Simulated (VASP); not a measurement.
Here is a VASP 6.6.1 calculation.

INCAR

```
PREC     = Accurate       # precision mode
ENCUT    = 520            # plane-wave cutoff, eV
EDIFF    = 1E-7           # SCF threshold, eV
ISMEAR   = -1             # smearing method
SIGMA    = 0.01           # smearing width, eV
LREAL    = Auto         
LASPH    = True           # aspherical terms in the spheres
NELM     = 100            # most SCF steps
ALGO     = Normal         # electronic algorithm
ISIF     = 2              # what is computed and relaxed
LWAVE    = False          # write WAVECAR
LCHARG   = False          # write CHGCAR
GGA      = PE             # functional
NBANDS   = 276            # bands
LUSENCCL = False
```

File KPOINTS:

```
regular mesh
0
Gamma
  2 2 2
```

File POSCAR:

```
Ga27As26N
1.0
    0.0000000000      8.4805500000      8.4805500000
    8.4805500000      0.0000000000      8.4805500000
    8.4805500000      8.4805500000      0.0000000000
Ga N As
27 1 26
Direct
    0.0122997270      0.0122997270      0.0122997270
    0.0122997270      0.0122997270      0.2964341523
   -0.0000602411     -0.0000602411      0.6667269078
    0.0122997270      0.2964341523      0.0122997270
    0.0015321987      0.3325668731      0.3325668731
    0.0015321987      0.3325668731      0.6666673885
   -0.0000602411      0.6667269078     -0.0000602411
    0.0015321987      0.6666673885      0.3325668731
   -0.0000602411      0.6667269078      0.6667269078
    0.2964341523      0.0122997270      0.0122997270
    0.3325668731      0.0015321987      0.3325668731
    0.3325668731      0.0015321987      0.6666673885
    0.3325668731      0.3325668731      0.0015321987
    0.3333333333      0.3333333333      0.3333333333
    0.3325668731      0.3325668731      0.6666673885
    0.3325668731      0.6666673885      0.0015321987
    0.3325668731      0.6666673885      0.3325668731
    0.3345415556      0.6662639259      0.6662639259
    0.6667269078     -0.0000602411     -0.0000602411
    0.6666673885      0.0015321987      0.3325668731
    0.6667269078     -0.0000602411      0.6667269078
    0.6666673885      0.3325668731      0.0015321987
    0.6666673885      0.3325668731      0.3325668731
    0.6662639259      0.3345415556      0.6662639259
    0.6667269078      0.6667269078     -0.0000602411
    0.6662639259      0.6662639259      0.3345415556
    0.6662639259      0.6662639259      0.6662639259
    0.0833333333      0.0833333333      0.0833333333
    0.0826993058      0.0826993058      0.4110731839
    0.0826993058      0.0826993058      0.7568615378
    0.0826993058      0.4110731839      0.0826993058
    0.0834105872      0.4166409154      0.4166409154
    0.0826993058      0.4110731839      0.7568615378
    0.0826993058      0.7568615378      0.0826993058
    0.0826993058      0.7568615378      0.4110731839
    0.0841333568      0.7497333255      0.7497333255
    0.4110731839      0.0826993058      0.0826993058
    0.4166409154      0.0834105872      0.4166409154
    0.4110731839      0.0826993058      0.7568615378
    0.4166409154      0.4166409154      0.0834105872
    0.4166409154      0.4166409154      0.4166409154
    0.4161003918      0.4161003918      0.7505662749
    0.4110731839      0.7568615378      0.0826993058
    0.4161003918      0.7505662749      0.4161003918
    0.4161003918      0.7505662749      0.7505662749
    0.7568615378      0.0826993058      0.0826993058
    0.7568615378      0.0826993058      0.4110731839
    0.7497333255      0.0841333568      0.7497333255
    0.7568615378      0.4110731839      0.0826993058
    0.7505662749      0.4161003918      0.4161003918
    0.7505662749      0.4161003918      0.7505662749
    0.7497333255      0.7497333255      0.0841333568
    0.7505662749      0.7505662749      0.4161003918
    0.7497333255      0.7497333255      0.7497333255
```

Potentials or basis: VASP PAW PBE potentials, release 64 (Ga_d, N, As).

Launch:

```bash
$ cat potpaw_PBE.64/Ga_d/POTCAR potpaw_PBE.64/N/POTCAR potpaw_PBE.64/As/POTCAR > POTCAR
$ mpirun -np 1 vasp_std > vasp.out
```

What does it give for the largest force?

0.016 eV/Å.

What does it give for the band gap on the k mesh?

Zero (filled and empty bands touch).

Forces on the atoms (eV/Å):
```
Ga  -0.006 -0.006 -0.006
Ga   0.006  0.006 -0.006
Ga   0.000  0.000  0.005
Ga   0.006 -0.006  0.006
Ga   0.001  0.000  0.000
Ga   0.000 -0.001  0.000
Ga   0.000  0.005  0.000
Ga   0.000  0.000 -0.001
Ga  -0.005  0.000  0.000
Ga  -0.006  0.006  0.006
Ga   0.000  0.001  0.000
Ga  -0.001  0.000  0.000
Ga   0.000  0.000  0.001
Ga   0.000  0.000  0.000
Ga   0.000  0.000  0.001
Ga  -0.001  0.000  0.000
Ga   0.000  0.001  0.000
Ga  -0.003  0.003  0.003
Ga   0.005  0.000  0.000
Ga   0.000  0.000 -0.001
Ga   0.000 -0.005  0.000
Ga   0.000 -0.001  0.000
Ga   0.001  0.000  0.000
Ga   0.003 -0.003  0.003
Ga   0.000  0.000 -0.005
Ga   0.003  0.003 -0.003
Ga  -0.003 -0.003 -0.003
N    0.000  0.000  0.000
As  -0.002 -0.002 -0.001
As   0.002  0.002 -0.001
As  -0.002 -0.001 -0.002
As   0.003 -0.003 -0.003
As   0.001  0.002 -0.002
As   0.002 -0.001  0.002
As   0.001 -0.002  0.002
As  -0.009  0.009  0.009
As  -0.001 -0.002 -0.002
As  -0.003  0.003 -0.003
As   0.002  0.001 -0.002
As  -0.003 -0.003  0.003
As   0.003  0.003  0.003
As   0.000  0.000 -0.014
As   0.002 -0.002  0.001
As   0.000 -0.014  0.000
As   0.014  0.000  0.000
As  -0.001  0.002  0.002
As  -0.002  0.001  0.002
As   0.009 -0.009  0.009
As  -0.002  0.002  0.001
As  -0.014  0.000  0.000
As   0.000  0.014  0.000
As   0.009  0.009 -0.009
As   0.000  0.000  0.014
As  -0.009 -0.009 -0.009
```

The PBE single point behind this (54 atoms in its input) took 2.2 min (wall time) on one NVIDIA H100 GPU, with one MPI rank of Intel Xeon 8481C. The host was shared, so the time is rough.
